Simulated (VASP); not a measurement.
Input of a VASP 6.6.1 run:

File INCAR:

```
SYSTEM = CaNdAu3
PREC = Accurate ; ENCUT = 500
EDIFF = 1E-7 ; ISMEAR = 0
SIGMA = 0.1 ; LREAL = .False.
LASPH = .True. ; NELM = 200
ALGO = Normal ; ISIF = 3
LWAVE = .False. ; LCHARG = .False.
GGA = PE ; IBRION = 2
NSW = 80 ; EDIFFG = -0.001
GGA_COMPAT = .False. ; NELMIN = 4
LMAXMIX = 6
```

KPOINTS

```
regular mesh
0
Gamma
  6 6 4
  0 0 0
```

Contents of POSCAR:

```
CaNdAu3
1.0
    4.9086644019      0.0000000000      0.0000000000
   -2.4543322010      4.2510280707      0.0000000000
    0.0000000000      0.0000000000     12.0788962109
Ca Nd Au
2 2 6
Direct
    0.6666666667      0.3333333333      0.2500000000
    0.3333333333      0.6666666667      0.7500000000
    0.0000000000      0.0000000000      0.5000000000
    0.0000000000      0.0000000000      0.0000000000
    0.6666666667      0.3333333333      0.6226627245
    0.3333333333      0.6666666667      0.3773372755
    0.3333333333      0.6666666667      0.1226627245
    0.6666666667      0.3333333333      0.8773372755
    0.0000000000      0.0000000000      0.2500000000
    0.0000000000      0.0000000000      0.7500000000
```

Potentials or basis: VASP PAW PBE potentials, release 64 (Ca_sv, Nd_3, Au), 4f in core.

Launch:

```sh
$ cat potpaw_PBE.64/Ca_sv/POTCAR potpaw_PBE.64/Nd_3/POTCAR potpaw_PBE.64/Au/POTCAR > POTCAR
$ mpirun -np 1 vasp_std > vasp.out
```

What does it give for the band gap on the k mesh?

Zero (bands 54 and 55 overlap by 1.48 eV).

Predict the space group after relaxing (to 0.1 Å).

P6_3/mmc (No. 194).

Predict the relaxed cell.

a = 4.909 Å, b = 4.909 Å, c = 12.101 Å, α = 90.00°, β = 90.00°, γ = 120.00°.

The path:
| step | energy change (eV) | largest force (eV/Å) | pressure (GPa) | volume (Å³) |
| --- | --- | --- | --- | --- |
| 1 | 0.0000 | 0.0039 | 0.11 | 252.05 |
| 2 | -0.0002 | 0.0023 | -0.04 | 252.65 |
| 3 | -0.0002 | 0.0026 | -0.01 | 252.53 |
| 4 | -0.0002 | 0.0019 | -0.01 | 252.52 |
| 5 | -0.0002 | 0.0008 | 0.00 | 252.50 |

Caveat: spin-orbit coupling is left out, which moves the levels of the heavy elements; the 4f electrons are frozen in the core, so they carry no moment and show no levels. Spin polarisation is off, so any magnetic state and its effect on volume and gap are missing.

Time and hardware: the PBE cell relaxation behind this (10 atoms in its input) needed 15 min of wall time on one MPI rank of Intel Xeon Platinum 8488C (Sapphire Rapids). The host was shared with other jobs.
